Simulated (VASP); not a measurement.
# TePb (Fm-3m) in VASP: notebook

TePb is run at these levels: PBEsol; tasks: single point, relaxation of volume and atoms at fixed shape.

Program: VASP 6.6.1. These are calculated values, not measurements. Logs are shortened: lines on timing, memory, paths and dates and some standing lists are left out, and cuts for length are marked.

### Step 1. The cell of the first run

It takes space group Fm-3m (No. 225, cubic). The conventional cell has a = 6.442 Å, b = 6.442 Å, c = 6.442 Å, α = 90.00°, β = 90.00°, γ = 90.00°. Within 4.2 Å of Te (site symmetry m-3m) lie 6 Pb at 3.22 Å. Pb (site symmetry m-3m) has 6 Te at 3.22 Å within 4.2 Å.

### Step 2. Single point, PBEsol

INCAR reads:

```
SYSTEM = TePb
PREC = Accurate
ENCUT = 500
EDIFF = 1E-6
ISMEAR = 0
SIGMA = 0.01
LREAL = .FALSE.
LASPH = .TRUE.
NELM = 120
ALGO = Normal
ISIF = 2
LWAVE = .FALSE.
LCHARG = .TRUE.
GGA = PS
LELF = .TRUE.
LVHAR = .TRUE.
NBANDS = 17
GGA_COMPAT = .FALSE.
```

KPOINTS reads:

```
regular mesh
0
G
  5 5 5
  0 0 0
```

POSCAR reads:

```
TePb
1.0
    0.0000000000      3.2212127745      3.2212127745
    3.2212127745      0.0000000000      3.2212127745
    3.2212127745      3.2212127745      0.0000000000
Te Pb
1 1
Direct
    0.5000000000      0.5000000000      0.5000000000
    0.0000000000      0.0000000000      0.0000000000
```

Potentials or basis: VASP PAW PBE potentials, release 64 (Te, Pb_d).

Run with:

```bash
$ cat potpaw_PBE.64/Te/POTCAR potpaw_PBE.64/Pb_d/POTCAR > POTCAR
$ mpirun -np 1 vasp_std > vasp.out
```

OUTCAR:

```text
SYSTEM = TePb
   PREC = Accurate
   ENCUT = 500
   EDIFF = 1E-6
   ISMEAR = 0
   LREAL = .FALSE.
   LASPH = .TRUE.
   NELM = 120
   ISIF = 2
   GGA = PS

 ion  position               nearest neighbor table
   1  0.500  0.500  0.500-   2 3.22   2 3.22   2 3.22   2 3.22   2 3.22   2 3.22
   2  0.000  0.000  0.000-   1 3.22   1 3.22   1 3.22   1 3.22   1 3.22   1 3.22

  LATTYP: Found a face centered cubic cell.
 ALAT       =     6.4424255490

  Lattice vectors:

 A1 = (   0.0000000000,   3.2212127745,   3.2212127745)
 A2 = (   3.2212127745,   0.0000000000,   3.2212127745)
 A3 = (   3.2212127745,   3.2212127745,   0.0000000000)

Analysis of symmetry for initial positions (statically):
=====================================================================
 Subroutine PRICEL returns:
 Original cell was already a primitive cell.

 Routine SETGRP: Setting up the symmetry group for a
 face centered cubic supercell.

 Subroutine GETGRP returns: Found 48 space group operations
 (whereof 48 operations were pure point group operations)
 out of a pool of 48 trial point group operations.

The static configuration has the point symmetry O_h .

Analysis of symmetry for dynamics (positions and initial velocities):
=====================================================================
 Subroutine PRICEL returns:
 Original cell was already a primitive cell.

 Routine SETGRP: Setting up the symmetry group for a
 face centered cubic supercell.

 Subroutine GETGRP returns: Found 48 space group operations
 (whereof 48 operations were pure point group operations)
 out of a pool of 48 trial point group operations.

The dynamic configuration has the point symmetry O_h .

 Subroutine INISYM returns: Found 48 space group operations
 (whereof 48 operations are pure point group operations),
 and found     1 'primitive' translations

----------------------------------------------------------------------------------------

                                     Primitive cell

  volume of cell :      66.8480

  direct lattice vectors                    reciprocal lattice vectors
     0.000000000  3.221212775  3.221212775    -0.155221041  0.155221041  0.155221041
     3.221212775  0.000000000  3.221212775     0.155221041 -0.155221041  0.155221041
     3.221212775  3.221212775  0.000000000     0.155221041  0.155221041 -0.155221041

  length of vectors
     4.555482793  4.555482793  4.555482793     0.268850729  0.268850729  0.268850729

  position of ions in fractional coordinates (direct lattice)
     0.500000000  0.500000000  0.500000000
     0.000000000  0.000000000  0.000000000

  ion indices of the primitive-cell ions
   primitive index   ion index
                 1           1
                 2           2

----------------------------------------------------------------------------------------

 KPOINTS: regular mesh

Automatic generation of k-mesh.
 Grid dimensions read from file:
 generate k-points for:    5    5    5

 Generating k-lattice:

  Cartesian coordinates                     Fractional coordinates (reciprocal lattice)
    -0.031044208  0.031044208  0.031044208     0.200000000  0.000000000  0.000000000
     0.031044208 -0.031044208  0.031044208     0.000000000  0.200000000  0.000000000
     0.031044208  0.031044208 -0.031044208     0.000000000  0.000000000  0.200000000

  Length of vectors
     0.053770146  0.053770146  0.053770146

  Shift w.r.t. Gamma in fractional coordinates (k-lattice)
     0.000000000  0.000000000  0.000000000

 Subroutine IBZKPT returns following result:
 ===========================================

 Found     10 irreducible k-points:

 Following reciprocal coordinates:
            Coordinates               Weight
  0.000000  0.000000  0.000000      1.000000
  0.200000  0.000000  0.000000      8.000000
  0.400000  0.000000  0.000000      8.000000
  0.200000  0.200000  0.000000      6.000000
  0.400000  0.200000  0.000000     24.000000
 -0.400000  0.200000  0.000000     24.000000
 -0.200000  0.200000  0.000000     12.000000
  0.400000  0.400000  0.000000      6.000000
 -0.400000  0.400000  0.000000     12.000000
 -0.400000  0.400000  0.200000     24.000000
   k-points           NKPTS =     10   k-points in BZ     NKDIM =     10   number of bands    NBANDS=     17
   number of dos      NEDOS =    301   number of ions     NIONS =      2
   total plane-waves  NPLWV =  46656
   dimension x,y,z NGX =    36 NGY =   36 NGZ =   36
   dimension x,y,z NGXF=    72 NGYF=   72 NGZF=   72
   ions per type =               1   1
   NGX,Y,Z   is equivalent  to a cutoff of  13.14, 13.14, 13.14 a.u.
   NGXF,Y,Z  is equivalent  to a cutoff of  26.28, 26.28, 26.28 a.u.
 SYSTEM =  TePb
   PREC   = accura    normal or accurate (medium, high low for compatibility)
   ISTART =      0    job   : 0-new  1-cont  2-samecut
   ICHARG =      2    charge: 1-file 2-atom 10-const
   ISPIN  =      1    spin polarized calculation?
   LNONCOLLINEAR =      F non collinear calculations
   LSORBIT =      F    spin-orbit coupling
   LASPH  =      T    aspherical Exc in radial PAW
   ENCUT  =  500.0 eV  36.75 Ry    6.06 a.u.   8.31  8.31  8.31*2*pi/ulx,y,z
   NELM   =    120;   NELMIN=  2; NELMDL= -5     # of ELM steps
   EDIFF  = 0.1E-05   stopping-criterion for ELM
   LREAL  =      F    real-space projection
   EDIFFG = 0.1E-04   stopping-criterion for IOM
   NSW    =      0    number of steps for IOM
   IBRION =     -1    ionic relax: 0-MD 1-quasi-New 2-CG
   NFREE  =      0    steps in history (QN), initial steepest desc. (CG)
   ISIF   =      2    stress and relaxation
   ISYM   =      2    0-nonsym 1-usesym 2-fastsym
   POTIM  = 0.5000    time-step for ionic-motion
   TEBEG  =    0.0;   TEEND  =   0.0 temperature during run
   PSTRESS=    0.0 pullay stress
   NELECT =      20.0000    total number of electrons
   NUPDOWN=      -1.0000    fix difference up-down
   EMIN   =  10.00;   EMAX   =-10.00  energy-range for DOS
   EFERMI =   0.00;   METHOD = LEGACY
   ISMEAR =     0;   SIGMA  =   0.01  broadening in eV -4-tet -1-fermi 0-gaus
   EFERMI_NEDOS =   21; number of points for ismear=-14 and -15
   IALGO  =     38    algorithm
   IMIX   =      4    mixing-type and parameters
     AMIX     =   0.40;   BMIX     =  1.00
     AMIX_MAG =   1.60;   BMIX_MAG =  1.00
  volume/ion in A,a.u.               =      33.42       225.56
  Fermi-wavevector in a.u.,A,eV,Ry     =   1.094936  2.069129 16.311820  1.198885
  Thomas-Fermi vector in A             =   2.231250
   LORBIT       =      0    0 simple, 1 ext, 2 COOP (PROOUT), +10 PAW based schemes
   GGA     = PS    functional components
   LHFCALC =     F    Hartree Fock is set to
   AEXX    =    0.0000 exact exchange contribution
   IVDW    =     0    specifies the selected vdW correction
   LEPSILON=     F    determine dielectric tensor
   LRPA    =     F    only Hartree local field effects (RPA)
 non-spin polarized calculation
 Gauss-broadening in eV      SIGMA  =   0.01
  energy-cutoff  :      500.00
  volume of cell :       66.85
 maximum number of plane-waves:      1714
 NGX is ok and might be reduce to    36

 number of electron      20.0000002 magnetization

 Free energy of the ion-electron system (eV)
  ---------------------------------------------------
  ext. energy  EPLUGINS =         0.00000000
  ---------------------------------------------------
  free energy    TOTEN  =        -8.26111829 eV

  energy without entropy =       -8.26111829  energy(sigma->0) =       -8.26111829

 E-fermi :   5.4670     XC(G=0):  -9.5124

 val. band max:        5.4139295539   @ k =  -0.2000   0.2000   0.0000
 cond. band min:       6.5509335295   @ k =   0.4000   0.0000   0.0000
 fundamental gap:      1.1370039756
 Fermi energy:         5.4669920643

 k-point     1 :       0.0000    0.0000    0.0000
  band No.  band energies     occupation
      1     -11.0680      2.00000
      2     -11.0680      2.00000
      3     -11.0561      2.00000
      4     -11.0561      2.00000
      5     -11.0561      2.00000
      6      -6.5339      2.00000
[... 9 lines left out ...]
     16      11.3140      0.00000
     17      12.7785      0.00000

 k-point     2 :       0.2000    0.0000    0.0000
  band No.  band energies     occupation
      1     -11.0730      2.00000
      2     -11.0730      2.00000
      3     -11.0552      2.00000
      4     -11.0504      2.00000
      5     -11.0504      2.00000
      6      -6.1907      2.00000
[... 9 lines left out ...]
     16      12.0389      0.00000
     17      15.0058      0.00000

 k-point     3 :       0.4000    0.0000    0.0000
  band No.  band energies     occupation
      1     -11.0821      2.00000
      2     -11.0821      2.00000
      3     -11.0540      2.00000
      4     -11.0397      2.00000
      5     -11.0397      2.00000
      6      -5.3278      2.00000
[... 9 lines left out ...]
     16      13.9353      0.00000
     17      15.9432      0.00000

 k-point     4 :       0.2000    0.2000    0.0000
  band No.  band energies     occupation
      1     -11.0857      2.00000
      2     -11.0639      2.00000
      3     -11.0598      2.00000
      4     -11.0470      2.00000
      5     -11.0470      2.00000
      6      -6.0783      2.00000
[... 9 lines left out ...]
     16      13.1626      0.00000
     17      13.7164      0.00000

 k-point     5 :       0.4000    0.2000    0.0000
  band No.  band energies     occupation
      1     -11.0997      2.00000
      2     -11.0685      2.00000
      3     -11.0578      2.00000
      4     -11.0409      2.00000
      5     -11.0371      2.00000
      6      -5.3883      2.00000
[... 9 lines left out ...]
     16      14.8997      0.00000
     17      15.5396      0.00000

 k-point     6 :      -0.4000    0.2000    0.0000
  band No.  band energies     occupation
      1     -11.0959      2.00000
      2     -11.0777      2.00000
      3     -11.0500      2.00000
      4     -11.0421      2.00000
      5     -11.0371      2.00000
      6      -4.9217      2.00000
[... 9 lines left out ...]
     16      13.8798      0.00000
     17      16.3611      0.00000

 k-point     7 :      -0.2000    0.2000    0.0000
  band No.  band energies     occupation
      1     -11.0798      2.00000
      2     -11.0795      2.00000
      3     -11.0528      2.00000
      4     -11.0462      2.00000
      5     -11.0431      2.00000
      6      -5.6611      2.00000
[... 9 lines left out ...]
     16      14.2209      0.00000
     17      14.7355      0.00000

 k-point     8 :       0.4000    0.4000    0.0000
  band No.  band energies     occupation
      1     -11.1269      2.00000
      2     -11.0658      2.00000
      3     -11.0572      2.00000
      4     -11.0313      2.00000
      5     -11.0313      2.00000
      6      -5.0458      2.00000
[... 9 lines left out ...]
     16      15.2556      0.00000
     17      16.5691      0.00000

 k-point     9 :      -0.4000    0.4000    0.0000
  band No.  band energies     occupation
      1     -11.1236      2.00000
      2     -11.0633      2.00000
      3     -11.0603      2.00000
      4     -11.0336      2.00000
      5     -11.0310      2.00000
      6      -4.7287      2.00000
[... 9 lines left out ...]
     16      15.0426      0.00000
     17      16.8757      0.00000

 k-point    10 :      -0.4000    0.4000    0.2000
  band No.  band energies     occupation
      1     -11.1112      2.00000
      2     -11.0700      2.00000
      3     -11.0537      2.00000
      4     -11.0420      2.00000
      5     -11.0315      2.00000
      6      -4.8180      2.00000
[... 9 lines left out ...]
     16      15.6887      0.00000
     17      15.7037      0.00000

------------------------ aborting loop because EDIFF is reached ----------------------------------------

  FORCE on cell =-STRESS in cart. coord.  units (eV):
  Direction    XX          YY          ZZ          XY          YZ          ZX
  --------------------------------------------------------------------------------------
  -------------------------------------------------------------------------------------
  Total       -0.0154011     -0.0154011     -0.0154011     -0.0000000      0.0000000     -0.0000000
  in kB       -0.3691264     -0.3691264     -0.3691264     -0.0000000      0.0000000     -0.0000000
  external PRESSURE =      -0.3691264 kB  Pullay stress =       0.0000000 kB

 VOLUME and BASIS-vectors are now :
 -----------------------------------------------------------------------------
  energy-cutoff  :      500.00
  volume of cell :       66.85
      direct lattice vectors                 reciprocal lattice vectors
     0.000000000  3.221212775  3.221212775    -0.155221041  0.155221041  0.155221041
     3.221212775  0.000000000  3.221212775     0.155221041 -0.155221041  0.155221041
     3.221212775  3.221212775  0.000000000     0.155221041  0.155221041 -0.155221041

 POSITION                                       TOTAL-FORCE (eV/Angst)
 -----------------------------------------------------------------------------------
      3.22121      3.22121      3.22121         0.000000     -0.000000     -0.000000
      0.00000      0.00000      0.00000        -0.000000      0.000000      0.000000
 -----------------------------------------------------------------------------------
    total drift:                               -0.000000      0.000000      0.000000

  FREE ENERGIE OF THE ION-ELECTRON SYSTEM (eV)
  ---------------------------------------------------
  free  energy   TOTEN  =        -8.2611182946 eV

  energy  without entropy=       -8.2611182946  energy(sigma->0) =       -8.26111829
```

It took 17 s on 1 thread of AMD EPYC 7R43 (Zen 3), shared host; peak memory 0.17 GiB.

Results:

* Free energy: -8.2611 eV
* Pressure: 0.0 GPa

Levels at points of the mesh, in eV from the Fermi level:
| k point | band 8 | band 9 | band 10 | band 11 | band 12 | band 13 |
| --- | --- | --- | --- | --- | --- | --- |
| (0.00, 0.00, 0.00) | -1.26 | -1.26 | -1.26 | 4.18 | 4.18 | 4.18 |

Caveat: this odd mesh misses L, so gap, dielectric constants and Born charges aren't listed; the PAW data sets were made with another functional, which shifts forces and pressure a little; spin-orbit coupling is left out, which moves the levels of the heavy elements.

### Step 3. Relaxation of volume and atoms at fixed shape, PBEsol

This run uses another cell than the first one, of 33.73 Å³/atom.

INCAR reads:

```
ALGO = Normal ; EDIFF = 1E-7
EDIFFG = -0.02 ; ENCUT = 500
GGA = PS ; GGA_COMPAT = False
IBRION = 2 ; ISIF = 8
ISMEAR = 0 ; LASPH = True
LCHARG = False ; LREAL = False
LWAVE = False ; NELM = 120
NELMIN = 4 ; NSW = 80
PREC = Accurate ; SIGMA = 0.01
```

KPOINTS reads:

```
k-points
0
Gamma
  5 5 5
```

POSCAR reads:

```
TePb
1.0
    0.0000000000      3.2310000000      3.2310000000
    3.2310000000      0.0000000000      3.2310000000
    3.2310000000      3.2310000000      0.0000000000
Te Pb
1 1
Direct
    0.5000000000      0.5000000000      0.5000000000
    0.0000000000      0.0000000000      0.0000000000
```

Potentials or basis: VASP PAW PBE potentials, release 64 (Te, Pb_d).

Run with:

```bash
$ cat potpaw_PBE.64/Te/POTCAR potpaw_PBE.64/Pb_d/POTCAR > POTCAR
$ mpirun -np 1 vasp_std > vasp.out
```

Run time: 30 s. Hardware: 1 thread of AMD EPYC 7R43 (Zen 3), shared host; peak memory 0.18 GiB.

The run converged. Its results:

* Free energy: -8.2613 eV
* Relaxed volume: 33.41 Å³/atom
* Relaxed cell: a = 4.555 Å, b = 4.555 Å, c = 4.555 Å, α = 60.00°, β = 60.00°, γ = 60.00°
* Space group after relaxing (to 0.1 Å): Fm-3m (No. 225)
* Energy gained by relaxing: 0.4 meV/atom
* Ionic steps: 3
* Pressure after relaxing: 0.0 GPa

The path:
```csv
step,energy change (eV),largest force (eV/Å),pressure (GPa),volume (Å³)
1,0.0000,0.0000,-0.42,67.46
2,-0.0007,0.0000,0.15,66.60
3,-0.0008,0.0000,0.00,66.82
```

Final structure:
```
Te Pb
1.0
     0.00000    3.22075    3.22075
     3.22075    0.00000    3.22075
     3.22075    3.22075    0.00000
Te Pb
1 1
Direct
  0.50000 0.50000 0.50000
  0.00000 0.00000 0.00000
```

Levels at points of the mesh, in eV from the Fermi level:
```csv
k point,band 8,band 9,band 10,band 11,band 12,band 13
"(0.00, 0.00, 0.00)",-1.26,-1.26,-1.26,4.18,4.18,4.18
```

Caveat: this odd mesh misses L, so gap, dielectric constants and Born charges aren't listed; the PAW data sets were made with another functional, which shifts forces and pressure a little; spin-orbit coupling is left out, which moves the levels of the heavy elements.
